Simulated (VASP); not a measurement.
# Ti2WN3 (R32) in VASP: notebook, part 2 of 2

VASP 6.6.1. Earlier steps stand in the parts before.

## 3. Single point, PBE

The input, INCAR:

```
PREC     = Accurate       # precision mode
ENCUT    = 600            # plane-wave cutoff, eV
EDIFF    = 1E-6           # SCF threshold, eV
ISMEAR   = 0              # smearing method
SIGMA    = 0.1            # smearing width, eV
LREAL    = F              # projectors in reciprocal space
LASPH    = T              # aspherical terms in the spheres
NELM     = 120            # most SCF steps
ALGO     = Normal         # electronic algorithm
ISIF     = 2              # what is computed and relaxed
LWAVE    = F              # write WAVECAR
LCHARG   = T              # write CHGCAR
GGA      = PE             # functional
LELF     = T              # ELF
LVHAR    = T            
NBANDS   = 36             # bands
GGA_COMPAT= F
```

The input, KPOINTS:

```
Automatic mesh
0
Gamma
  12 12 12
```

The input, POSCAR:

```
Ti2WN3
1.0
    2.4869201088      1.4358239943      2.7585356333
   -2.4869201088      1.4358239943      2.7585356333
    0.0000000000     -2.8716479886      2.7585356334
Ti W N
2 1 3
Direct
    0.3344248577      0.3344248577      0.3344248577
    0.6655751423      0.6655751423      0.6655751423
    0.0000000000      0.0000000000      0.0000000000
    0.8359356557      0.1640643443      0.5000000000
    0.1640643443      0.5000000000      0.8359356557
    0.5000000000      0.8359356557      0.1640643443
```

Potentials or basis: VASP PAW PBE potentials, release 64 (Ti_sv, W_sv, N).

Launch:

```sh
$ cat potpaw_PBE.64/Ti_sv/POTCAR potpaw_PBE.64/W_sv/POTCAR potpaw_PBE.64/N/POTCAR > POTCAR
$ mpirun -np 1 vasp_std > vasp.out
```

OUTCAR:

```text
PREC = Accurate
   ENCUT = 600
   EDIFF = 1E-6
   ISMEAR = 0
   LREAL = F
   LASPH = T
   NELM = 120
   ISIF = 2
   GGA = PE

 ion  position               nearest neighbor table
   1  0.334  0.334  0.334-   4 2.16   6 2.16   5 2.16   6 2.16   4 2.16   5 2.16   2 2.74   3 2.77
                             3 2.87   3 2.87   3 2.87   2 2.87   2 2.87   2 2.87
   2  0.666  0.666  0.666-   4 2.16   5 2.16   6 2.16   5 2.16   4 2.16   6 2.16   1 2.74   3 2.77
                             3 2.87   3 2.87   3 2.87   1 2.87   1 2.87   1 2.87
   3  0.000  0.000  0.000-   5 2.15   6 2.15   5 2.15   6 2.15   4 2.15   4 2.15   1 2.77   2 2.77
                             1 2.87   2 2.87   1 2.87   2 2.87   1 2.87   2 2.87
   4  0.836  0.164  0.500-   3 2.15   3 2.15   1 2.16   2 2.16   2 2.16   1 2.16
   5  0.164  0.500  0.836-   3 2.15   3 2.15   2 2.16   1 2.16   2 2.16   1 2.16
   6  0.500  0.836  0.164-   3 2.15   3 2.15   1 2.16   2 2.16   1 2.16   2 2.16

  LATTYP: Found a trigonal (rhomboedric) cell.
 ALAT       =     3.9819443756
 COS(alpha) =     0.2198766346

  Lattice vectors:

 A1 = (   2.4869201088,   1.4358239943,   2.7585356333)
 A2 = (  -2.4869201088,   1.4358239943,   2.7585356333)
 A3 = (   0.0000000000,  -2.8716479886,   2.7585356334)

Analysis of symmetry for initial positions (statically):
=====================================================================
 Subroutine PRICEL returns:
 Original cell was already a primitive cell.

 Routine SETGRP: Setting up the symmetry group for a
 trigonal (rhombohedral) supercell.

 Subroutine GETGRP returns: Found  6 space group operations
 (whereof  6 operations were pure point group operations)
 out of a pool of 12 trial point group operations.

The static configuration has the point symmetry D_3 .

Analysis of symmetry for dynamics (positions and initial velocities):
=====================================================================
 Subroutine PRICEL returns:
 Original cell was already a primitive cell.

 Routine SETGRP: Setting up the symmetry group for a
 trigonal (rhombohedral) supercell.

 Subroutine GETGRP returns: Found  6 space group operations
 (whereof  6 operations were pure point group operations)
 out of a pool of 12 trial point group operations.

The dynamic configuration has the point symmetry D_3 .

 Subroutine INISYM returns: Found  6 space group operations
 (whereof  6 operations are pure point group operations),
 and found     1 'primitive' translations

----------------------------------------------------------------------------------------

                                     Primitive cell

  volume of cell :      59.1007

  direct lattice vectors                    reciprocal lattice vectors
     2.486920109  1.435823994  2.758535633     0.201051895  0.116077366  0.120837059
    -2.486920109  1.435823994  2.758535633    -0.201051895  0.116077366  0.120837059
     0.000000000 -2.871647989  2.758535633     0.000000000 -0.232154731  0.120837059

  length of vectors
     3.981944376  3.981944376  3.981944376     0.261720106  0.261720106  0.261720106

  position of ions in fractional coordinates (direct lattice)
     0.334424858  0.334424858  0.334424858
     0.665575142  0.665575142  0.665575142
     0.000000000  0.000000000  0.000000000
     0.835935656  0.164064344  0.500000000
     0.164064344  0.500000000  0.835935656
[... 34 lines left out ...]

 Found    189 irreducible k-points:

 Following reciprocal coordinates:
            Coordinates               Weight
  0.000000  0.000000  0.000000      1.000000
  0.083333 -0.000000 -0.000000      6.000000
  0.166667 -0.000000  0.000000      6.000000
  0.250000 -0.000000 -0.000000      6.000000
  0.333333 -0.000000 -0.000000      6.000000
  0.416667 -0.000000  0.000000      6.000000
[... 16 lines left out ...]
  0.500000  0.166667  0.000000     12.000000
 -0.416667  0.166667  0.000000     12.000000
 [... further k-points ...]
   k-points           NKPTS =    189   k-points in BZ     NKDIM =    189   number of bands    NBANDS=     36
   number of dos      NEDOS =    301   number of ions     NIONS =      6
   total plane-waves  NPLWV =  32768
   dimension x,y,z NGX =    32 NGY =   32 NGZ =   32
   dimension x,y,z NGXF=    64 NGYF=   64 NGZF=   64
   ions per type =               2   1   3
   NGX,Y,Z   is equivalent  to a cutoff of  13.36, 13.36, 13.36 a.u.
   NGXF,Y,Z  is equivalent  to a cutoff of  26.72, 26.72, 26.72 a.u.
 SYSTEM =  unknown system
   PREC   = accura    normal or accurate (medium, high low for compatibility)
   ISTART =      0    job   : 0-new  1-cont  2-samecut
   ICHARG =      2    charge: 1-file 2-atom 10-const
   ISPIN  =      1    spin polarized calculation?
   LNONCOLLINEAR =      F non collinear calculations
   LSORBIT =      F    spin-orbit coupling
   LASPH  =      T    aspherical Exc in radial PAW
   ENCUT  =  600.0 eV  44.10 Ry    6.64 a.u.   7.95  7.95  7.95*2*pi/ulx,y,z
   NELM   =    120;   NELMIN=  2; NELMDL= -5     # of ELM steps
   EDIFF  = 0.1E-05   stopping-criterion for ELM
   LREAL  =      F    real-space projection
   EDIFFG = 0.1E-04   stopping-criterion for IOM
   NSW    =      0    number of steps for IOM
   IBRION =     -1    ionic relax: 0-MD 1-quasi-New 2-CG
   NFREE  =      0    steps in history (QN), initial steepest desc. (CG)
   ISIF   =      2    stress and relaxation
   ISYM   =      2    0-nonsym 1-usesym 2-fastsym
   POTIM  = 0.5000    time-step for ionic-motion
   TEBEG  =    0.0;   TEEND  =   0.0 temperature during run
   PSTRESS=    0.0 pullay stress
   NELECT =      53.0000    total number of electrons
   NUPDOWN=      -1.0000    fix difference up-down
   EMIN   =  10.00;   EMAX   =-10.00  energy-range for DOS
   EFERMI =   0.00;   METHOD = LEGACY
   ISMEAR =     0;   SIGMA  =   0.10  broadening in eV -4-tet -1-fermi 0-gaus
   EFERMI_NEDOS =   21; number of points for ismear=-14 and -15
   IALGO  =     38    algorithm
   IMIX   =      4    mixing-type and parameters
     AMIX     =   0.40;   BMIX     =  1.00
     AMIX_MAG =   1.60;   BMIX_MAG =  1.00
  volume/ion in A,a.u.               =       9.85        66.47
  Fermi-wavevector in a.u.,A,eV,Ry     =   1.578710  2.983330 33.910164  2.492327
  Thomas-Fermi vector in A             =   2.679200
   LORBIT       =      0    0 simple, 1 ext, 2 COOP (PROOUT), +10 PAW based schemes
   GGA     = PE    functional components
   LHFCALC =     F    Hartree Fock is set to
   AEXX    =    0.0000 exact exchange contribution
   IVDW    =     0    specifies the selected vdW correction
   LEPSILON=     F    determine dielectric tensor
   LRPA    =     F    only Hartree local field effects (RPA)
 non-spin polarized calculation
 Gauss-broadening in eV      SIGMA  =   0.10
  energy-cutoff  :      600.00
  volume of cell :       59.10
 maximum number of plane-waves:      1992
   NGX = 15   NGY = 15   NGZ = 15

 number of electron      52.9999995 magnetization

 Free energy of the ion-electron system (eV)
  ---------------------------------------------------
  ext. energy  EPLUGINS =         0.00000000
  ---------------------------------------------------
  free energy    TOTEN  =       -60.64749387 eV

  energy without entropy =      -60.63195147  energy(sigma->0) =      -60.63972267

 E-fermi :  10.6158     XC(G=0): -13.2808

 val. band max:       10.6039588862   @ k =  -0.1667   0.1667   0.0833
 cond. band min:      10.6214758989   @ k =   0.2500   0.1667   0.0000
 fundamental gap:      0.0175170127
 Fermi energy:        10.6157837143

 k-point     1 :       0.0000    0.0000    0.0000
  band No.  band energies     occupation
      1     -63.7387      2.00000
      2     -46.0275      2.00000
      3     -45.9075      2.00000
      4     -28.0820      2.00000
      5     -27.9684      2.00000
      6     -27.9684      2.00000
[... 925 lines left out ...]
     35      14.9728      0.00000
     36      15.2941      0.00000

 [... further k-points ...]
[... 5 lines left out ...]
  --------------------------------------------------------------------------------------
  -------------------------------------------------------------------------------------
  Total        0.2305660      0.2305660      0.3380148      0.0000000     -0.0000000      0.0000000
  in kB        6.2504745      6.2504745      9.1633317      0.0000000     -0.0000000      0.0000000
  external PRESSURE =       7.2214269 kB  Pullay stress =       0.0000000 kB

 VOLUME and BASIS-vectors are now :
 -----------------------------------------------------------------------------
  energy-cutoff  :      600.00
  volume of cell :       59.10
      direct lattice vectors                 reciprocal lattice vectors
     2.486920109  1.435823994  2.758535633     0.201051895  0.116077366  0.120837059
    -2.486920109  1.435823994  2.758535633    -0.201051895  0.116077366  0.120837059
     0.000000000 -2.871647989  2.758535633     0.000000000 -0.232154731  0.120837059

 POSITION                                       TOTAL-FORCE (eV/Angst)
 -----------------------------------------------------------------------------------
      0.00000      0.00000      2.76757         0.000000      0.000000      0.010290
      0.00000      0.00000      5.50804         0.000000      0.000000     -0.010290
      0.00000      0.00000      0.00000         0.000000      0.000000     -0.000000
      1.67089     -0.00000      4.13780        -0.016016      0.000000     -0.000000
     -0.83545     -1.44703      4.13780         0.008008      0.013870     -0.000000
     -0.83545      1.44703      4.13780         0.008008     -0.013870      0.000000
 -----------------------------------------------------------------------------------
    total drift:                                0.000000      0.000000     -0.000000

  FREE ENERGIE OF THE ION-ELECTRON SYSTEM (eV)
  ---------------------------------------------------
  free  energy   TOTEN  =       -60.6474938716 eV

  energy  without entropy=      -60.6319514672  energy(sigma->0) =      -60.63972267
```

Run time: 11 min. Hardware: 1 thread of Oxide Virtual Turin-like, shared host; peak memory 0.47 GiB.

What came out:

| Property | Result |
| --- | --- |
| Free energy | -60.6475 eV |
| Pressure | 0.7 GPa |
| Largest force | 0.016 eV/Å |
| Band gap on the k mesh | zero (an odd number of electrons rules out a gap without spin polarisation) |

Forces on the atoms (eV/Å):
```
Ti   0.000  0.000  0.010
Ti   0.000  0.000 -0.010
W    0.000  0.000  0.000
N   -0.016  0.000  0.000
N    0.008  0.014  0.000
N    0.008 -0.014  0.000
```

Caveat: spin-orbit coupling is left out, which moves the levels of the heavy elements; an odd number of electrons without spin polarisation forces a metal; a magnetic or distorted state may lie lower.

## 4. Single point, PBE

The input, INCAR:

```
ALGO     = Normal         # electronic algorithm
EDIFF    = 1E-6           # SCF threshold, eV
ENCUT    = 600            # plane-wave cutoff, eV
GGA      = PE             # functional
GGA_COMPAT= F            
ISIF     = 2              # what is computed and relaxed
ISMEAR   = 0              # smearing method
LASPH    = T              # aspherical terms in the spheres
LCHARG   = F              # write CHGCAR
LREAL    = F              # projectors in reciprocal space
LWAVE    = F              # write WAVECAR
NBANDS   = 36             # bands
NELM     = 120            # most SCF steps
PREC     = Accurate       # precision mode
SIGMA    = 0.1            # smearing width, eV
```

The input, KPOINTS:

```
Automatic mesh
0
Gamma
  12 12 12
  0.5 0.5 0.5
```

POSCAR is that of step 3.

Launch:

```sh
$ cat potpaw_PBE.64/Ti_sv/POTCAR potpaw_PBE.64/W_sv/POTCAR potpaw_PBE.64/N/POTCAR > POTCAR
$ mpirun -np 1 vasp_std > vasp.out
```

Wall time 11 min (1 thread of Oxide Virtual Turin-like, shared host); peak memory 0.46 GiB.

The run converged. Its results:

- Free energy: -60.6473 eV
- Pressure: 0.7 GPa
- Largest force: 0.014 eV/Å
- Band gap on the k mesh: zero (an odd number of electrons rules out a gap without spin polarisation)

Forces in eV/Å, atoms in the order of the input:
```
Ti   0.000  0.000  0.005
Ti   0.000  0.000 -0.005
W    0.000  0.000  0.000
N   -0.014  0.000  0.000
N    0.007  0.012  0.000
N    0.007 -0.012  0.000
```

Stress tensor (GPa, compression positive):
```
0.63 0.00 0.00
0.00 0.63 0.00
0.00 0.00 0.91
```

Levels at points of the mesh, in eV from the Fermi level:
| k point | band 25 | band 26 | band 27 | band 28 | band 29 | band 30 |
| --- | --- | --- | --- | --- | --- | --- |
| (0.04, 0.04, 0.04) | -1.44 | 0.20 | 0.27 | 3.06 | 3.06 | 3.09 |

Caveat: spin-orbit coupling is left out, which moves the levels of the heavy elements; an odd number of electrons without spin polarisation forces a metal; a magnetic or distorted state may lie lower.

## 5. Overview

```csv
spin,k mesh,gap on the mesh (eV),pressure (GPa),largest force (eV/Å)
collinear,6 × 6 × 6,none,0.8,0.02
off,12 × 12 × 12,none,0.7,0.02
off,"12 × 12 × 12, shifted",none,0.7,0.01
```

Alike in all rows: task single point; level PBE; potentials or basis VASP PAW PBE potentials, release 64 (Ti_sv, W_sv, N); cell a = 3.982 Å, angles 77.3°, 6 atoms; cutoff (eV) 600; smearing gaussian 0.1 eV.

Caveats: spin-orbit coupling is left out, which moves the levels of the heavy elements; an odd number of electrons without spin polarisation forces a metal (at least some runs); a magnetic or distorted state may lie lower (at least some runs).

Total energies depend on the potentials used, so only differences within one code and one set of settings carry meaning.

The gap in the log of VASP goes by the Fermi energy; the results here count the filled bands.